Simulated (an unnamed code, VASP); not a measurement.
Mo in VASP and in the unnamed code

```xyz
2
Lattice="-1.5647 1.5647 1.5647 1.5647 -1.5647 1.5647 3.1293 3.1293 0.0000" Properties=species:S:1:pos:R:3 pbc="T T T"
Mo   -0.1061    0.1061    0.0000
Mo    1.6707    1.4586    1.5647
```

Change from the starting cell: mode 5 (197.0 1/cm) frozen in, largest displacement -0.150 Å.

Alike in both runs: task single point; functional PBEsol; k mesh 24 × 24 × 14; occupations gaussian, width 0.15 eV; no spin polarisation.

```csv
,VASP,unnamed code
version,VASP 6.6.1,unnamed code
potentials or method,"VASP PAW PBE potentials, release 64 (Mo_sv)","scalar-relativistic, plane waves, PAW"
plane-wave cutoff (eV),520,420
valence electrons in the cell,28,28
```

|  | VASP | unnamed code | unnamed code less VASP |
| --- | --- | --- | --- |
| gap on the k mesh at the Fermi level (eV) | none | none | - |
| pressure (GPa) | 2.3 | 1.7 | -0.57 |
| traceless stress, the component that is largest in VASP (GPa) | 5.52 | 5.53 | +0.010 |
| rms of the force components (eV/Å) | 0.932 | 0.933 | +0.0010 |

VASP's potentials were made for PBE, not for PBEsol. Atom by atom the forces differ by 0.001 eV/Å (rms over components). A gap of «none» marks a metal or a gap that the smearing closes.

Cost of the runs:

|  | VASP | unnamed code |
| --- | --- | --- |
| wall time | not given | 17 s |
| run on | 1 core | 2 threads |
| processor | virtual AMD Turin | Arm Neoverse V1 |
| launch command | `mpirun -np 1 vasp_std > vasp.out` | `dft run input.yaml --threads 2 --pin off --max-ram 5120MiB --backend cpu --events-out ev --progress --plain --runs-dir out` |

Each time is that of a single run on a shared host, so it is rough. A time includes anything else that the run computed. The unnamed code was a development build. These times show the scale of the cost.
